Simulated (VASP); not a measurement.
Be3ZnSe4:

```
CELL_PARAMETERS angstrom
5.22000 0.00000 0.00000
0.00000 5.22000 0.00000
0.00000 0.00000 5.22000
ATOMIC_POSITIONS crystal
Be 0.50000 0.50000 0.00000
Be 0.50000 0.00000 0.50000
Be 0.00000 0.50000 0.50000
Zn 0.00000 0.00000 0.00000
Se 0.26200 0.73800 0.73800
Se 0.73800 0.73800 0.26200
Se 0.73800 0.26200 0.73800
Se 0.26200 0.26200 0.26200
```

* Program: VASP 6.6.1
* Task: relaxation of cell and atoms
* Functional: PBE
* Potentials or basis: VASP PAW PBE potentials, release 64 (Be, Zn, Se)
* Cutoff: 600 eV
* k mesh: 3 × 3 × 3
* Occupations: gaussian, width 0.15 eV
* Spin: no spin polarisation

At the start: pressure 4.8 GPa; volume 17.78 Å³/atom.

Task: Where does the relaxation end?

Result: Over 3 steps the energy falls by 16.1 meV/atom and the volume is 18.88 Å³/atom (+6.2 %); space group P-43m (No. 215, to 0.1 Å) before and after.

Step by step:
| step | energy change (eV) | largest force (eV/Å) | pressure (GPa) | volume (Å³) |
| --- | --- | --- | --- | --- |
| 1 | 0.0000 | 0.1956 | 4.84 | 142.24 |
| 2 | -0.1200 | 0.0367 | -1.13 | 153.59 |
| 3 | -0.1292 | 0.0066 | 0.00 | 151.04 |

Final structure:
```
CELL_PARAMETERS angstrom
5.32557 0.00000 0.00000
0.00000 5.32557 0.00000
0.00000 0.00000 5.32557
ATOMIC_POSITIONS crystal
Be 0.50000 0.50000 0.00000
Be 0.50000 0.00000 0.50000
Be 0.00000 0.50000 0.50000
Zn 0.00000 0.00000 0.00000
Se 0.26282 0.73718 0.73718
Se 0.73718 0.73718 0.26282
Se 0.73718 0.26282 0.73718
Se 0.26282 0.26282 0.26282
```

Timing: the PBE cell relaxation behind this (8 atoms in its input) took 96 s of wall time on one MPI rank of Intel Xeon 8481C. Launch command: `mpirun -np 1 vasp_std > vasp.out`. The host was shared, so the time is rough.
